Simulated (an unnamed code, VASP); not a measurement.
## One calculation of TiC, two programs

```
Ti C
1.0
     0.00000    2.16400    2.16400
     2.16400    0.00000    2.16400
     2.16400    2.16400    0.00000
Ti C
1 1
Direct
  0.97689 0.97689 0.02311
  0.50000 0.50000 0.50000
```

Alike in both runs: task single point; functional PBE; k mesh 18 × 18 × 18; occupations gaussian, width 0.15 eV; no spin polarisation.

|  | VASP | unnamed code |
| --- | --- | --- |
| version | VASP 6.6.1 | unnamed code |
| potentials or method | VASP PAW PBE potentials, release 64 (Ti_sv, C) | scalar-relativistic, plane waves, PAW |
| plane-wave cutoff (eV) | 520 | 420 |
| valence electrons in the cell | 16 | 16 |

The unnamed code gave:

```
gap on the k mesh at the Fermi level (eV)                     : none
pressure (GPa)                                                : 2.1
traceless stress, the component that is largest in VASP (GPa) : 1.84
rms of the force components (eV/Å)                            : 0.525
```

**Question.** What did VASP give for the same quantities?

**Answer.** gap on the k mesh at the Fermi level (eV): none; pressure (GPa): 2.3; traceless stress, the component that is largest in VASP (GPa): 1.86; rms of the force components (eV/Å): 0.528.

Atom by atom the forces differ by 0.003 eV/Å (rms over components). A gap of «none» marks a metal or a gap that the smearing closes. With one functional, cell and mesh, what is left measures potentials, basis and numerics.

Time and hardware:

|  | VASP | unnamed code |
| --- | --- | --- |
| wall time | not given | 7 s |
| run on | 1 core | 1 thread |
| processor | Intel Xeon 8259CL | Intel Xeon 6975P-C (Granite Rapids) |
| launch command | `mpirun -np 1 vasp_std > vasp.out` | `dft run input.yaml --threads 1 --pin off --max-ram 2560MiB --backend cpu --events-out ev --progress --plain --runs-dir out` |

Each time is that of a single run on a shared host, so it is rough. A run may also have computed things that aren't shown. The unnamed code was a development build.
